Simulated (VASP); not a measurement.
A run of VASP 6.6.1:

INCAR

```
SYSTEM = Na3AlO3
PREC = Accurate
ENCUT = 600
EDIFF = 1E-6
ISMEAR = 0
SIGMA = 0.15
LREAL = .FALSE.
LASPH = .TRUE.
NELM = 120
ALGO = Normal
ISIF = 2
LWAVE = .FALSE.
LCHARG = .FALSE.
GGA = PE
NBANDS = 30
GGA_COMPAT = .FALSE.
```

The input KPOINTS:

```
Automatic mesh
0
G
  3 3 3
  0 0 0
```

File POSCAR:

```
Na3AlO3
1.0
    7.3631595678      0.0000000000      0.0000000000
   -3.6815797839      6.3766832379      0.0000000000
    0.0000000000      0.0000000000      3.4262036466
Na Al O
3 1 3
Direct
    0.5000000000      0.0000000000      0.5000000000
    0.0000000000      0.5000000000      0.5000000000
    0.5000000000      0.5000000000      0.5000000000
    0.0000000000      0.0000000000      0.5000000000
    0.3333333333      0.6666666667      0.5000000000
    0.6666666667      0.3333333333      0.5000000000
    0.0000000000      0.0000000000      0.0000000000
```

Potentials or basis: VASP PAW PBE potentials, release 64 (Na_pv, Al, O).

Launch:

```console
$ cat potpaw_PBE.64/Na_pv/POTCAR potpaw_PBE.64/Al/POTCAR potpaw_PBE.64/O/POTCAR > POTCAR
$ mpirun -np 1 vasp_std > vasp.out
```

Hardware: 1 thread of Intel Xeon 8481C, with other jobs on the host.

Task: How long does it take, and how much memory?

Result: Run time: 41 s on 1 thread of Intel Xeon 8481C (shared host), peak memory 0.31 GiB. Counts: scf iterations 16, k points 6.
